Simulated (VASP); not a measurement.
# Al2O3 (R3m) in VASP: notebook, part 2 of 2

VASP 6.6.1. The steps go on from the part before.

### Step 3. Single point, PBEsol

INCAR

```
ALGO = Normal
EDIFF = 1E-6
ENCUT = 600
GGA = PS
GGA_COMPAT = F
ISIF = 2
ISMEAR = 0
LASPH = T
LCHARG = T
LELF = T
LREAL = F
LVHAR = T
LWAVE = F
NBANDS = 20
NELM = 120
PREC = Accurate
SIGMA = 0.01
```

KPOINTS

```
k-points
0
Gamma
  9 9 9
```

POSCAR

```
Al2O3
1.0
    1.5008430000      0.8665120000      5.7667140000
   -1.5008430000      0.8665120000      5.7667140000
    0.0000000000     -1.7330250000      5.7667140000
Al O
2 3
Direct
    0.8070610000      0.8070610000      0.8070610000
    0.3067400000      0.3067400000      0.3067400000
    0.9718270000      0.9718270000      0.9718270000
    0.4178760000      0.4178760000      0.4178760000
    0.1934950000      0.1934950000      0.1934950000
```

Potentials or basis: VASP PAW PBE potentials, release 64 (Al, O).

On the command line:

```sh
$ cat potpaw_PBE.64/Al/POTCAR potpaw_PBE.64/O/POTCAR > POTCAR
$ mpirun -np 1 vasp_std > vasp.out
```

OUTCAR:

```text
EDIFF = 1E-6
   ENCUT = 600
   GGA = PS
   ISIF = 2
   ISMEAR = 0
   LASPH = T
   LREAL = F
   NELM = 120
   PREC = Accurate

 ion  position               nearest neighbor table
   1  0.807  0.807  0.807-   5 1.96   5 1.96   5 1.96   4 1.98   4 1.98   4 1.98   2 3.36   2 3.36
                             2 3.36
   2  0.307  0.307  0.307-   3 1.73   3 1.73   3 1.73   4 1.92   5 1.96   1 3.36   1 3.36   1 3.36

   3  0.972  0.972  0.972-   2 1.73   2 1.73   2 1.73
   4  0.418  0.418  0.418-   2 1.92   1 1.98   1 1.98   1 1.98
   5  0.193  0.193  0.193-   2 1.96   1 1.96   1 1.96   1 1.96

  LATTYP: Found a trigonal (rhomboedric) cell.
 ALAT       =     6.0214917682
 COS(alpha) =     0.8757511207

  Lattice vectors:

 A1 = (   1.5008430000,   0.8665120000,   5.7667140000)
 A2 = (  -1.5008430000,   0.8665120000,   5.7667140000)
 A3 = (   0.0000000000,  -1.7330250000,   5.7667140000)

Analysis of symmetry for initial positions (statically):
=====================================================================
 Subroutine PRICEL returns:
 Original cell was already a primitive cell.

 Routine SETGRP: Setting up the symmetry group for a
 trigonal (rhombohedral) supercell.

 Subroutine GETGRP returns: Found  6 space group operations
 (whereof  6 operations were pure point group operations)
 out of a pool of 12 trial point group operations.

The static configuration has the point symmetry C_3v.

Analysis of symmetry for dynamics (positions and initial velocities):
=====================================================================
 Subroutine PRICEL returns:
 Original cell was already a primitive cell.

 Routine SETGRP: Setting up the symmetry group for a
 trigonal (rhombohedral) supercell.

 Subroutine GETGRP returns: Found  6 space group operations
 (whereof  6 operations were pure point group operations)
 out of a pool of 12 trial point group operations.

The dynamic configuration has the point symmetry C_3v.

 Subroutine INISYM returns: Found  6 space group operations
 (whereof  6 operations are pure point group operations),
 and found     1 'primitive' translations

----------------------------------------------------------------------------------------

                                     Primitive cell

  volume of cell :      44.9976

  direct lattice vectors                    reciprocal lattice vectors
     1.500843000  0.866512000  5.766714000     0.333146105  0.192341944  0.057803005
    -1.500843000  0.866512000  5.766714000    -0.333146105  0.192341944  0.057803005
     0.000000000 -1.733025000  5.766714000     0.000000000 -0.384683888  0.057802972

  length of vectors
     6.021491768  6.021491768  6.021492008     0.389002491  0.389002491  0.389002413

  position of ions in fractional coordinates (direct lattice)
     0.807061000  0.807061000  0.807061000
     0.306740000  0.306740000  0.306740000
     0.971827000  0.971827000  0.971827000
     0.417876000  0.417876000  0.417876000
     0.193495000  0.193495000  0.193495000

  ion indices of the primitive-cell ions
   primitive index   ion index
                 1           1
                 2           2
                 3           3
                 4           4
                 5           5

[... 23 lines left out ...]

 Found     85 irreducible k-points:

 Following reciprocal coordinates:
            Coordinates               Weight
  0.000000  0.000000  0.000000      1.000000
  0.111111 -0.000000  0.000000      6.000000
  0.222222  0.000000  0.000000      6.000000
  0.333333 -0.000000  0.000000      6.000000
  0.444444  0.000000  0.000000      6.000000
  0.111111  0.111111  0.000000      6.000000
[... 16 lines left out ...]
 -0.333333  0.333333  0.000000      6.000000
  0.444444  0.444444  0.000000      6.000000
 [... further k-points ...]
   k-points           NKPTS =     85   k-points in BZ     NKDIM =     85   number of bands    NBANDS=     20
   number of dos      NEDOS =    301   number of ions     NIONS =      5
   total plane-waves  NPLWV = 110592
   dimension x,y,z NGX =    48 NGY =   48 NGZ =   48
   dimension x,y,z NGXF=    96 NGYF=   96 NGZF=   96
   ions per type =               2   3
   NGX,Y,Z   is equivalent  to a cutoff of  13.25, 13.25, 13.25 a.u.
   NGXF,Y,Z  is equivalent  to a cutoff of  26.50, 26.50, 26.50 a.u.
 SYSTEM =  unknown system
   PREC   = accura    normal or accurate (medium, high low for compatibility)
   ISTART =      0    job   : 0-new  1-cont  2-samecut
   ICHARG =      2    charge: 1-file 2-atom 10-const
   ISPIN  =      1    spin polarized calculation?
   LNONCOLLINEAR =      F non collinear calculations
   LSORBIT =      F    spin-orbit coupling
   LASPH  =      T    aspherical Exc in radial PAW
   ENCUT  =  600.0 eV  44.10 Ry    6.64 a.u.  12.03 12.03 12.03*2*pi/ulx,y,z
   NELM   =    120;   NELMIN=  2; NELMDL= -5     # of ELM steps
   EDIFF  = 0.1E-05   stopping-criterion for ELM
   LREAL  =      F    real-space projection
   EDIFFG = 0.1E-04   stopping-criterion for IOM
   NSW    =      0    number of steps for IOM
   IBRION =     -1    ionic relax: 0-MD 1-quasi-New 2-CG
   NFREE  =      0    steps in history (QN), initial steepest desc. (CG)
   ISIF   =      2    stress and relaxation
   ISYM   =      2    0-nonsym 1-usesym 2-fastsym
   POTIM  = 0.5000    time-step for ionic-motion
   TEBEG  =    0.0;   TEEND  =   0.0 temperature during run
   PSTRESS=    0.0 pullay stress
   NELECT =      24.0000    total number of electrons
   NUPDOWN=      -1.0000    fix difference up-down
   EMIN   =  10.00;   EMAX   =-10.00  energy-range for DOS
   EFERMI =   0.00;   METHOD = LEGACY
   ISMEAR =     0;   SIGMA  =   0.01  broadening in eV -4-tet -1-fermi 0-gaus
   EFERMI_NEDOS =   21; number of points for ismear=-14 and -15
   IALGO  =     38    algorithm
   IMIX   =      4    mixing-type and parameters
     AMIX     =   0.40;   BMIX     =  1.00
     AMIX_MAG =   1.60;   BMIX_MAG =  1.00
  volume/ion in A,a.u.               =       9.00        60.73
  Fermi-wavevector in a.u.,A,eV,Ry     =   1.327645  2.508886 23.982196  1.762642
  Thomas-Fermi vector in A             =   2.456942
   LORBIT       =      0    0 simple, 1 ext, 2 COOP (PROOUT), +10 PAW based schemes
   GGA     = PS    functional components
   LHFCALC =     F    Hartree Fock is set to
   AEXX    =    0.0000 exact exchange contribution
   IVDW    =     0    specifies the selected vdW correction
   LEPSILON=     F    determine dielectric tensor
   LRPA    =     F    only Hartree local field effects (RPA)
 non-spin polarized calculation
 Gauss-broadening in eV      SIGMA  =   0.01
  energy-cutoff  :      600.00
  volume of cell :       45.00
 maximum number of plane-waves:      1526
   NGX = 23   NGY = 23   NGZ = 23

 number of electron      24.0000000 magnetization

 Free energy of the ion-electron system (eV)
  ---------------------------------------------------
  ext. energy  EPLUGINS =         0.00000000
  ---------------------------------------------------
  free energy    TOTEN  =       -38.79167861 eV

  energy without entropy =      -38.79167861  energy(sigma->0) =      -38.79167861

 E-fermi :   6.3457     XC(G=0): -11.6124

 val. band max:        6.2302813945   @ k =   0.0000   0.0000   0.0000
 cond. band min:      10.4140461908   @ k =   0.0000   0.0000   0.0000
 fundamental gap:      4.1837647962
 Fermi energy:         6.3456704135

 k-point     1 :       0.0000    0.0000    0.0000
  band No.  band energies     occupation
      1     -13.5780      2.00000
      2     -11.7956      2.00000
      3     -10.6369      2.00000
      4       1.1517      2.00000
      5       1.7112      2.00000
      6       2.3262      2.00000
[... 541 lines left out ...]
     19      19.5033      0.00000
     20      21.3822      0.00000

 [... further k-points ...]

------------------------ aborting loop because EDIFF is reached ----------------------------------------

  FORCE on cell =-STRESS in cart. coord.  units (eV):
  Direction    XX          YY          ZZ          XY          YZ          ZX
  --------------------------------------------------------------------------------------
  -------------------------------------------------------------------------------------
  Total        0.8784962      0.8784966      0.3402341     -0.0000000     -0.0000000      0.0000000
  in kB       31.2795709     31.2795870     12.1143131     -0.0000000     -0.0000007      0.0000000
  external PRESSURE =      24.8911570 kB  Pullay stress =       0.0000000 kB

 VOLUME and BASIS-vectors are now :
 -----------------------------------------------------------------------------
  energy-cutoff  :      600.00
  volume of cell :       45.00
      direct lattice vectors                 reciprocal lattice vectors
     1.500843000  0.866512000  5.766714000     0.333146105  0.192341944  0.057803005
    -1.500843000  0.866512000  5.766714000    -0.333146105  0.192341944  0.057803005
     0.000000000 -1.733025000  5.766714000     0.000000000 -0.384683888  0.057802972

 POSITION                                       TOTAL-FORCE (eV/Angst)
 -----------------------------------------------------------------------------------
      0.00000     -0.00000     13.96227         0.000000      0.000000     -0.019323
      0.00000     -0.00000      5.30665         0.000000      0.000000     -0.000402
      0.00000     -0.00000     16.81275         0.000000      0.000000     -0.011789
      0.00000     -0.00000      7.22931         0.000000      0.000000     -0.027584
      0.00000     -0.00000      3.34749         0.000000     -0.000000      0.059098
 -----------------------------------------------------------------------------------
    total drift:                                0.000000      0.000029     -0.000081

  FREE ENERGIE OF THE ION-ELECTRON SYSTEM (eV)
  ---------------------------------------------------
  free  energy   TOTEN  =       -38.7916786057 eV

  energy  without entropy=      -38.7916786057  energy(sigma->0) =      -38.79167861
```

stdout:

```text
POSCAR found type information on POSCAR AlO
 POSCAR found :  2 types and       5 ions
 scaLAPACK will be used
 -----------------------------------------------------------------------------
|                                                                             |
|                                                                             |
|     You enforced a specific xc type in the INCAR file but a different       |
|     I HOPE YOU KNOW WHAT YOU ARE DOING!                                     |
|                                                                             |
 -----------------------------------------------------------------------------

 LDA part: xc-table for (Slater+PW92), standard interpolation
 POSCAR, INCAR and KPOINTS ok, starting setup
 FFT: planning ... GRIDC
 FFT: planning ... GRID_SOFT
 FFT: planning ... GRID
 WAVECAR not read
 entering main loop
```

Run time: 4.1 min. Hardware: 1 thread of Intel Xeon 8259CL, shared host; peak memory 0.34 GiB.

Results:

* Free energy: -38.7917 eV
* Pressure: 2.5 GPa
* Largest force: 0.059 eV/Å
* Band gap on the k mesh: 4.18 eV

Forces in eV/Å, atoms in the order of the input:
```
Al   0.000  0.000 -0.019
Al   0.000  0.000  0.000
O    0.000  0.000 -0.012
O    0.000  0.000 -0.028
O    0.000  0.000  0.059
```

Levels at points of the mesh, in eV from the valence-band top:
```csv
k point,band 9,band 10,band 11,band 12,band 13,band 14,band 15,band 16
"(0.00, 0.00, 0.00)",-1.93,-1.03,-1.03,0.00,4.18,7.56,7.75,12.39
```

Caveat: the PAW data sets were made with another functional, which shifts forces and pressure a little.
